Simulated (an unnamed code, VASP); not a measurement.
## CuI in VASP and in the unnamed code

File POSCAR:

```
CuI
1.0
    4.0947523479      0.0000000000      0.0000000000
   -2.0473761739      3.5461595555      0.0000000000
    0.0000000000      0.0000000000      7.2100234388
Cu I
2 2
Direct
    0.6666666667      0.3333333333      0.5926419602
    0.3333333333      0.6666666667      0.4073580398
    0.3333333333      0.6666666667      0.7644976526
    0.6666666667      0.3333333333      0.2355023474
```

INCAR.step1

```
SYSTEM = CuI
PREC     = Accurate       ! precision mode
ENCUT    = 520            ! plane-wave cutoff, eV
EDIFF    = 1E-5           ! SCF threshold, eV
ISMEAR   = -1             ! smearing method
SIGMA    = 0.5            ! smearing width, eV
LREAL    = .FALSE.        ! projectors in reciprocal space
LASPH    = .TRUE.         ! aspherical terms in the spheres
NELM     = 60             ! most SCF steps
ALGO     = Normal         ! electronic algorithm
ISIF     = 2              ! what is computed and relaxed
LWAVE    = .TRUE.         ! write WAVECAR
LCHARG   = .FALSE.        ! write CHGCAR
GGA      = PE             ! functional
NBANDS   = 26             ! bands
KPAR     = 2
```

The input INCAR.step2:

```
SYSTEM = CuI
PREC     = Accurate       ! precision mode
ENCUT    = 520            ! plane-wave cutoff, eV
EDIFF    = 1E-7           ! SCF threshold, eV
ISMEAR   = -1             ! smearing method
SIGMA    = 0.5            ! smearing width, eV
LREAL    = .FALSE.        ! projectors in reciprocal space
LASPH    = .TRUE.         ! aspherical terms in the spheres
NELM     = 60             ! most SCF steps
ALGO     = Normal         ! electronic algorithm
ISIF     = 2              ! what is computed and relaxed
LWAVE    = .FALSE.        ! write WAVECAR
LCHARG   = .FALSE.        ! write CHGCAR
GGA      = PE             ! functional
LHFCALC  = .TRUE.         ! exact exchange
HFSCREEN = 0.2079         ! screening, 1/A
PRECFOCK = Normal       
ISTART   = 1            
NBANDS   = 26             ! bands
KPAR     = 2
```

Contents of KPOINTS:

```
regular mesh
0
G
  6 6 2
  0 0 0
```

Input for the unnamed code:

```yaml
crystal:
  lattice:
    - [4.0947523479, 0.0, 0.0]
    - [-2.0473761739, 3.5461595555, 0.0]
    - [0.0, 0.0, 7.2100234388]
  atoms:
    - { symbol: Cu, position: [0.6666666667, 0.3333333333, 0.5926419602] }
    - { symbol: Cu, position: [0.3333333333, 0.6666666667, 0.4073580398] }
    - { symbol: I, position: [0.3333333333, 0.6666666667, 0.7644976526] }
    - { symbol: I, position: [0.6666666667, 0.3333333333, 0.2355023474] }
kpoints:
  mp_grid: { grid: [6, 6, 2] }
hamiltonian:
  xc: hse06
scf:
  occupations: { method: fermi_dirac, width: 0.5 }
  n_extra_bands: 5
output:
  forces: true
  stress: true
  eigenvalues: true
```

Alike in both runs: task single point; functional HSE06; k mesh 6 × 6 × 2; occupations fermi-dirac, width 0.5 eV; no spin polarisation.

|  | VASP | unnamed code |
| --- | --- | --- |
| version | VASP 6.6.1 | unnamed code |
| potentials or method | VASP PAW PBE potentials, release 64 (Cu, I) | plane waves |
| plane-wave cutoff (eV) | 520 | 420 |
| valence electrons in the cell | 36 | 72 |

|  | VASP | unnamed code | unnamed code less VASP |
| --- | --- | --- | --- |
| pressure (GPa) | 2.2 | 2.3 | +0.12 |
| traceless stress, the component that is largest in VASP (GPa) | -0.14 | -0.14 | -0.005 |
| rms of the force components (eV/Å) | 0.079 | 0.079 | -0.0005 |

Atom by atom the forces differ by 0.001 eV/Å (rms over components). With one functional, cell and mesh, what is left measures potentials, basis and numerics. VASP's potentials hold 36 valence electrons a cell and the unnamed code's 72, so a difference there can come from the potentials and not from the codes. The unnamed code's warnings: stress exchange threshold loose, stress scf threshold loose.

The k mesh is coarse, so the values compare programs but aren't converged. Neither program's run includes spin-orbit coupling.

Cost of the runs:

- unnamed code: 60 s of wall time on 4 threads of an Arm Neoverse N1, started by `dft run input.yaml --threads 4 --pin off --max-ram 4608MiB --backend cpu --events-out ev --progress --plain --runs-dir out`.

Each run was timed once on a shared host, so it is rough. A time includes anything else that the run computed. The unnamed code was a development build. These times show the scale of the cost.
